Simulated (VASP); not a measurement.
The system is ZrH3.

```
Zr H
1.0
     3.12604    0.00000    0.00000
     0.00000    3.12604    0.00000
     0.00000    0.00000    3.12604
Zr H
1 3
Direct
  0.00000 0.00000 0.00000
  0.00000 0.50000 0.50000
  0.50000 0.00000 0.50000
  0.50000 0.50000 0.00000
```

| Item | Value |
| --- | --- |
| Program | VASP 6.6.1 |
| Task | relaxation of cell and atoms |
| Functional | LDA |
| Potentials or basis | VASP PAW LDA potentials, release 64 (Zr_sv, H) |
| Cutoff | 500 eV |
| k mesh | 14 × 14 × 14 |
| Occupations | methfessel-paxton, width 0.1 eV |
| Spin | no spin polarisation |

At the start: pressure -7.1 GPa; volume 7.64 Å³/atom.

Task: How do energy, volume and symmetry change on relaxing?

Result: Over 3 steps the energy falls by 9.4 meV/atom and the volume is 7.23 Å³/atom (-5.3 %); space group Pm-3m (No. 221, to 0.1 Å) before and after.

Step by step:
```
step  energy change (eV)  largest force (eV/Å)  pressure (GPa)  volume (Å³)
   1              0.0000                0.0000           -7.11        30.55
   2             -0.0372                0.0000           -0.71        29.07
   3             -0.0375                0.0000           -0.01        28.93
```

Final structure:
```
Zr H
1.0
     3.06994    0.00000    0.00000
     0.00000    3.06994    0.00000
     0.00000    0.00000    3.06994
Zr H
1 3
Direct
  0.00000 0.00000 0.00000
  0.00000 0.50000 0.50000
  0.50000 0.00000 0.50000
  0.50000 0.50000 0.00000
```

Caveat: an odd number of electrons without spin polarisation forces a metal; a magnetic or distorted state may lie lower.

Time and hardware: the LDA cell relaxation behind this (4 atoms in its input) took 30 s on one MPI rank of Intel Xeon 8481C. Command: `mpirun -np 1 vasp_std > vasp.out`. The host was shared with other jobs, which can slow a run.
